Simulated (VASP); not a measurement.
# HgTe (F-43m) in VASP: settings compared

HgTe is run at these levels: r2SCAN, PBEsol, LDA; tasks: relaxation of cell and atoms, single point.

All numbers are computed with VASP 6.6.1; they aren't measurements. Logs are shortened: lines on timing, memory, paths and dates and some standing lists are left out, and cuts for length are marked.

## Step 1: The cell of the first run

It takes space group F-43m (No. 216, cubic). The conventional cell has a = 6.460 Å, b = 6.460 Å, c = 6.460 Å, α = 90.00°, β = 90.00°, γ = 90.00°. Hg (site symmetry -43m) has 4 Te at 2.80 Å within 3.7 Å. Within 3.7 Å of Te (site symmetry -43m) lie 4 Hg at 2.80 Å.

## Step 2: Relaxation of cell and atoms, r2SCAN

The input, POSCAR:

```
HgTe
1.0
    0.0000000000      3.2300000000      3.2300000000
    3.2300000000      0.0000000000      3.2300000000
    3.2300000000      3.2300000000      0.0000000000
Hg Te
1 1
Direct
    0.0000000000      0.0000000000      0.0000000000
    0.2500000000      0.2500000000      0.2500000000
```

The input, INCAR.step1:

```
ALGO     = Normal         # electronic algorithm
EDIFF    = 1E-5           # SCF threshold, eV
EDIFFG   = -0.005         # ionic threshold
ENCUT    = 550            # plane-wave cutoff, eV
GGA      = PE             # functional
GGA_COMPAT= False        
IBRION   = 2              # ionic algorithm
ISIF     = 3              # what is computed and relaxed
ISMEAR   = 0              # smearing method
LASPH    = True           # aspherical terms in the spheres
LCHARG   = False          # write CHGCAR
LREAL    = False          # projectors in reciprocal space
LWAVE    = True           # write WAVECAR
NELM     = 120            # most SCF steps
NELMIN   = 4            
NSW      = 100            # ionic steps
PREC     = Accurate       # precision mode
SIGMA    = 0.01           # smearing width, eV
```

The input, INCAR.step2:

```
ALGO     = Normal         # electronic algorithm
EDIFF    = 1E-7           # SCF threshold, eV
EDIFFG   = -0.005         # ionic threshold
ENCUT    = 550            # plane-wave cutoff, eV
GGA_COMPAT= False        
IBRION   = 2              # ionic algorithm
ISIF     = 3              # what is computed and relaxed
ISMEAR   = 0              # smearing method
ISTART   = 1            
LASPH    = True           # aspherical terms in the spheres
LCHARG   = False          # write CHGCAR
LMIXTAU  = True         
LREAL    = False          # projectors in reciprocal space
LWAVE    = False          # write WAVECAR
METAGGA  = R2SCAN         # meta-GGA
NELM     = 120            # most SCF steps
NELMIN   = 4            
NSW      = 80             # ionic steps
PREC     = Accurate       # precision mode
SIGMA    = 0.01           # smearing width, eV
```

The input, KPOINTS:

```
k-points
0
Gamma
  10 10 10
```

Potentials or basis: VASP PAW PBE potentials, release 64 (Hg, Te).

Run with:

```console
cat potpaw_PBE.64/Hg/POTCAR potpaw_PBE.64/Te/POTCAR > POTCAR
cp INCAR.step1 INCAR
mpirun -np 1 vasp_std > vasp.out
cp INCAR.step2 INCAR
mpirun -np 1 vasp_std > vasp.out
```

OUTCAR:

```text
EDIFF = 1E-7
   EDIFFG = -0.005
   ENCUT = 550
   IBRION = 2
   ISIF = 3
   ISMEAR = 0
   ISTART = 1
   LASPH = True
   LREAL = False
   METAGGA = R2SCAN
   NELM = 120
   NELMIN = 4
   NSW = 80
   PREC = Accurate

 ion  position               nearest neighbor table
   1  0.000  0.000  0.000-   2 2.80   2 2.80   2 2.80   2 2.80
   2  0.250  0.250  0.250-   1 2.80   1 2.80   1 2.80   1 2.80

  LATTYP: Found a face centered cubic cell.
 ALAT       =     6.4600000000

  Lattice vectors:

 A1 = (   0.0000000000,   3.2300000000,   3.2300000000)
 A2 = (   3.2300000000,   0.0000000000,   3.2300000000)
 A3 = (   3.2300000000,   3.2300000000,   0.0000000000)

Analysis of symmetry for initial positions (statically):
=====================================================================
 Subroutine PRICEL returns:
 Original cell was already a primitive cell.

 Routine SETGRP: Setting up the symmetry group for a
 face centered cubic supercell.

 Subroutine GETGRP returns: Found 24 space group operations
 (whereof 24 operations were pure point group operations)
 out of a pool of 48 trial point group operations.

The static configuration has the point symmetry T_d .

Analysis of symmetry for dynamics (positions and initial velocities):
=====================================================================
 Subroutine PRICEL returns:
 Original cell was already a primitive cell.

 Routine SETGRP: Setting up the symmetry group for a
 face centered cubic supercell.

 Subroutine GETGRP returns: Found 24 space group operations
 (whereof 24 operations were pure point group operations)
 out of a pool of 48 trial point group operations.

The dynamic configuration has the point symmetry T_d .

 Subroutine INISYM returns: Found 24 space group operations
 (whereof 24 operations are pure point group operations),
 and found     1 'primitive' translations

----------------------------------------------------------------------------------------

                                     Primitive cell

  volume of cell :      67.3965

  direct lattice vectors                    reciprocal lattice vectors
     0.000000000  3.230000000  3.230000000    -0.154798762  0.154798762  0.154798762
     3.230000000  0.000000000  3.230000000     0.154798762 -0.154798762  0.154798762
     3.230000000  3.230000000  0.000000000     0.154798762  0.154798762 -0.154798762

  length of vectors
     4.567909806  4.567909806  4.567909806     0.268119320  0.268119320  0.268119320

  position of ions in fractional coordinates (direct lattice)
     0.000000000  0.000000000  0.000000000
     0.250000000  0.250000000  0.250000000

  ion indices of the primitive-cell ions
   primitive index   ion index
                 1           1
                 2           2

----------------------------------------------------------------------------------------

 KPOINTS: k-points

Automatic generation of k-mesh.
 Grid dimensions read from file:
 generate k-points for:   10   10   10

 Generating k-lattice:

  Cartesian coordinates                     Fractional coordinates (reciprocal lattice)
    -0.015479876  0.015479876  0.015479876     0.100000000  0.000000000  0.000000000
     0.015479876 -0.015479876  0.015479876     0.000000000  0.100000000  0.000000000
     0.015479876  0.015479876 -0.015479876     0.000000000  0.000000000  0.100000000

  Length of vectors
     0.026811932  0.026811932  0.026811932

  Shift w.r.t. Gamma in fractional coordinates (k-lattice)
     0.000000000  0.000000000  0.000000000

 Subroutine IBZKPT returns following result:
 ===========================================

 Found     47 irreducible k-points:

 Following reciprocal coordinates:
            Coordinates               Weight
  0.000000  0.000000  0.000000      1.000000
  0.100000  0.000000  0.000000      8.000000
  0.200000  0.000000  0.000000      8.000000
  0.300000  0.000000  0.000000      8.000000
  0.400000  0.000000  0.000000      8.000000
  0.500000  0.000000  0.000000      4.000000
[... 16 lines left out ...]
  0.300000  0.300000  0.000000      6.000000
  0.400000  0.300000  0.000000     24.000000
 [... further k-points ...]
   k-points           NKPTS =     47   k-points in BZ     NKDIM =     47   number of bands    NBANDS=     13
   number of dos      NEDOS =    301   number of ions     NIONS =      2
   total plane-waves  NPLWV =  46656
   dimension x,y,z NGX =    36 NGY =   36 NGZ =   36
   dimension x,y,z NGXF=    72 NGYF=   72 NGZF=   72
   ions per type =               1   1
   NGX,Y,Z   is equivalent  to a cutoff of  13.10, 13.10, 13.10 a.u.
   NGXF,Y,Z  is equivalent  to a cutoff of  26.20, 26.20, 26.20 a.u.
 SYSTEM =  unknown system
   PREC   = accura    normal or accurate (medium, high low for compatibility)
   ISTART =      1    job   : 0-new  1-cont  2-samecut
   ICHARG =      0    charge: 1-file 2-atom 10-const
   ISPIN  =      1    spin polarized calculation?
   LNONCOLLINEAR =      F non collinear calculations
   LSORBIT =      F    spin-orbit coupling
   LASPH  =      T    aspherical Exc in radial PAW
   ENCUT  =  550.0 eV  40.42 Ry    6.36 a.u.   8.73  8.73  8.73*2*pi/ulx,y,z
   NELM   =    120;   NELMIN=  4; NELMDL=  0     # of ELM steps
   EDIFF  = 0.1E-06   stopping-criterion for ELM
   LREAL  =      F    real-space projection
   EDIFFG = -.5E-02   stopping-criterion for IOM
   NSW    =     80    number of steps for IOM
   IBRION =      2    ionic relax: 0-MD 1-quasi-New 2-CG
   NFREE  =      1    steps in history (QN), initial steepest desc. (CG)
   ISIF   =      3    stress and relaxation
   ISYM   =      2    0-nonsym 1-usesym 2-fastsym
   POTIM  = 0.5000    time-step for ionic-motion
   TEBEG  =    0.0;   TEEND  =   0.0 temperature during run
   PSTRESS=    0.0 pullay stress
   NELECT =      18.0000    total number of electrons
   NUPDOWN=      -1.0000    fix difference up-down
   EMIN   =  10.00;   EMAX   =-10.00  energy-range for DOS
   EFERMI =   0.00;   METHOD = LEGACY
   ISMEAR =     0;   SIGMA  =   0.01  broadening in eV -4-tet -1-fermi 0-gaus
   EFERMI_NEDOS =   21; number of points for ismear=-14 and -15
   IALGO  =     38    algorithm
   IMIX   =      4    mixing-type and parameters
     AMIX     =   0.40;   BMIX     =  1.00
     AMIX_MAG =   1.60;   BMIX_MAG =  1.00
  volume/ion in A,a.u.               =      33.70       227.41
  Fermi-wavevector in a.u.,A,eV,Ry     =   1.054273  1.992287 15.122765  1.111492
  Thomas-Fermi vector in A             =   2.189427
   LORBIT       =      0    0 simple, 1 ext, 2 COOP (PROOUT), +10 PAW based schemes
   METAGGA = R2SCAN    functional components
   LHFCALC =     F    Hartree Fock is set to
   AEXX    =    0.0000 exact exchange contribution
   IVDW    =     0    specifies the selected vdW correction
   LEPSILON=     F    determine dielectric tensor
   LRPA    =     F    only Hartree local field effects (RPA)
 conjugate gradient relaxation of ions
 non-spin polarized calculation
 Gauss-broadening in eV      SIGMA  =   0.01
  energy-cutoff  :      550.00
  volume of cell :       67.40
 maximum number of plane-waves:      1992
   NGX = 17   NGY = 17   NGZ = 17

--------------------------------------- Ionic step        1  -------------------------------------------

 number of electron      18.0000001 magnetization

 Free energy of the ion-electron system (eV)
  ---------------------------------------------------
  ext. energy  EPLUGINS =         0.00000000
  ---------------------------------------------------
  free energy    TOTEN  =       -75.13649676 eV

  energy without entropy =      -75.13648133  energy(sigma->0) =      -75.13648904

------------------------ aborting loop because EDIFF is reached ----------------------------------------

  FORCE on cell =-STRESS in cart. coord.  units (eV):
  Direction    XX          YY          ZZ          XY          YZ          ZX
  --------------------------------------------------------------------------------------
  -------------------------------------------------------------------------------------
  Total        1.0344603      1.0344603      1.0344603      0.0000000     -0.0000000      0.0000000
  in kB       24.5916024     24.5916024     24.5916024      0.0000000     -0.0000000      0.0000000
  external PRESSURE =      24.5916024 kB  Pullay stress =       0.0000000 kB
[... 57 lines left out ...]
  energy  without entropy=      -75.1595658411  energy(sigma->0) =      -75.15957355

--------------------------------------- Ionic step        3  -------------------------------------------

 number of electron      18.0000001 magnetization

 Free energy of the ion-electron system (eV)
  ---------------------------------------------------
  ext. energy  EPLUGINS =         0.00000000
  ---------------------------------------------------
  free energy    TOTEN  =       -75.16328424 eV

  energy without entropy =      -75.16326881  energy(sigma->0) =      -75.16327652

 E-fermi :   2.3348     XC(G=0):  -9.0713

 val. band max:        2.3317820732   @ k =   0.0000   0.0000   0.0000
 cond. band min:       2.9769439099   @ k =   0.1000   0.0000   0.0000
 fundamental gap:      0.6451618367
 Fermi energy:         2.3348277686

 k-point     1 :       0.0000    0.0000    0.0000
  band No.  band energies     occupation
      1      -9.7046      2.00000
      2      -5.0149      2.00000
      3      -5.0149      2.00000
      4      -5.0149      2.00000
      5      -4.5056      2.00000
      6      -4.5056      2.00000
      7       1.7852      2.00000
      8       2.3318      1.33333
      9       2.3318      1.33333
     10       2.3318      1.33333
     11       6.9946      0.00000
     12       6.9946      0.00000
     13       6.9946      0.00000
[... 353 lines left out ...]
 k-point    24 :       0.4000    0.3000    0.0000
  band No.  band energies     occupation
      1      -9.1336      2.00000
      2      -4.8425      2.00000
      3      -4.7792      2.00000
      4      -4.7393      2.00000
      5      -4.4623      2.00000
      6      -4.4031      2.00000
      7      -2.1134      2.00000
      8       0.4271      2.00000
      9       0.6015      2.00000
     10       4.6021      0.00000
     11       5.7001      0.00000
     12       9.1621      0.00000
     13       9.9093      0.00000

 [... further k-points ...]
[... 5 lines left out ...]
  --------------------------------------------------------------------------------------
  -------------------------------------------------------------------------------------
  Total        0.0031195      0.0031195      0.0031195      0.0000000      0.0000000      0.0000000
  in kB        0.0703161      0.0703161      0.0703161      0.0000000      0.0000000      0.0000000
  external PRESSURE =       0.0703161 kB  Pullay stress =       0.0000000 kB
[... 17 lines left out ...]
  FREE ENERGIE OF THE ION-ELECTRON SYSTEM (eV)
  ---------------------------------------------------
  free  energy   TOTEN  =       -75.1632842366 eV

  energy  without entropy=      -75.1632688104  energy(sigma->0) =      -75.16327652

 reached required accuracy - stopping structural energy minimisation
```

It took 9.1 min on 1 thread of Oxide Virtual Turin-like, shared host; peak memory 0.24 GiB.

What came out:

| Property | Result |
| --- | --- |
| Free energy | -75.1633 eV |
| Relaxed volume | 35.54 Å³/atom |
| Relaxed cell | a = 4.650 Å, b = 4.650 Å, c = 4.650 Å, α = 60.00°, β = 60.00°, γ = 60.00° |
| Space group after relaxing (to 0.1 Å) | F-43m (No. 216) |
| Energy gained by relaxing | 13.4 meV/atom |
| Ionic steps | 3 |
| Pressure after relaxing | 0.0 GPa |
| Band gap on the k mesh | zero (filled and empty bands touch) |

The path:
| step | energy change (eV) | largest force (eV/Å) | pressure (GPa) | volume (Å³) |
| --- | --- | --- | --- | --- |
| 1 | 0.0000 | 0.0000 | 2.46 | 67.40 |
| 2 | -0.0231 | 0.0000 | -0.78 | 72.57 |
| 3 | -0.0268 | 0.0000 | 0.01 | 71.08 |

Final structure:
```cif
data_structure
_symmetry_space_group_name_H-M 'P 1'
_symmetry_Int_Tables_number 1
_cell_length_a 4.6497
_cell_length_b 4.6497
_cell_length_c 4.6497
_cell_angle_alpha 60.000
_cell_angle_beta 60.000
_cell_angle_gamma 60.000
_cell_volume 71.08
loop_
_atom_site_label
_atom_site_type_symbol
_atom_site_fract_x
_atom_site_fract_y
_atom_site_fract_z
_atom_site_occupancy
Hg1 Hg 0.00000 0.00000 0.00000 1
Te1 Te 0.25000 0.25000 0.25000 1
```

Caveat: semilocal functionals underestimate gaps, and a narrow one can read as zero; the PAW data sets were made with another functional, which shifts forces and pressure a little; spin-orbit coupling is left out, which moves the levels of the heavy elements.

## Step 3: Single point, PBEsol, non-collinear spin, zero start, spin-orbit coupling

This run uses another cell than the first one, of 34.15 Å³/atom.

The input, INCAR:

```
PREC = Accurate
ENCUT = 500
EDIFF = 1E-6
ISMEAR = 0
SIGMA = 0.01
LREAL = False
LASPH = True
NELM = 200
ALGO = Normal
ISIF = 2
LWAVE = False
LCHARG = False
MAGMOM = 0 0 0 0 0 0
LORBIT = 11
LSORBIT = True
GGA_COMPAT = False
LORBMOM = True
GGA = PS
NBANDS = 30
```

The input, KPOINTS:

```
regular mesh
0
Gamma
  10 10 10
```

The input, POSCAR:

```
HgTe
1.0
    0.0000000000      3.2443647120      3.2443647120
    3.2443647120      0.0000000000      3.2443647120
    3.2443647120      3.2443647120      0.0000000000
Hg Te
1 1
Direct
    0.0000000000      0.0000000000      0.0000000000
    0.2500000000      0.2500000000      0.2500000000
```

Potentials or basis: VASP PAW PBE potentials, release 64 (Hg, Te).

Run with:

```console
cat potpaw_PBE.64/Hg/POTCAR potpaw_PBE.64/Te/POTCAR > POTCAR
mpirun -np 1 vasp_ncl > vasp.out
```

It took 4.3 min on 1 thread of Oxide Virtual Turin-like, shared host; peak memory 0.47 GiB.

It converged, with:

- Free energy: -4.7785 eV
- Pressure: 0.3 GPa
- Net moment: 0.00 μB per cell
- Valence electrons inside the program's atomic spheres: Hg 10.53; Te 3.36

Moments on the atoms (μB; x, y, z):
```
Hg  0.00 0.00 0.00
Te  0.00 0.00 0.00
```

Caveat: the PAW data sets were made with another functional, which shifts forces and pressure a little.

[end of part 1 of 2]

The gap in the log of VASP goes by the Fermi energy; the results here count the filled bands.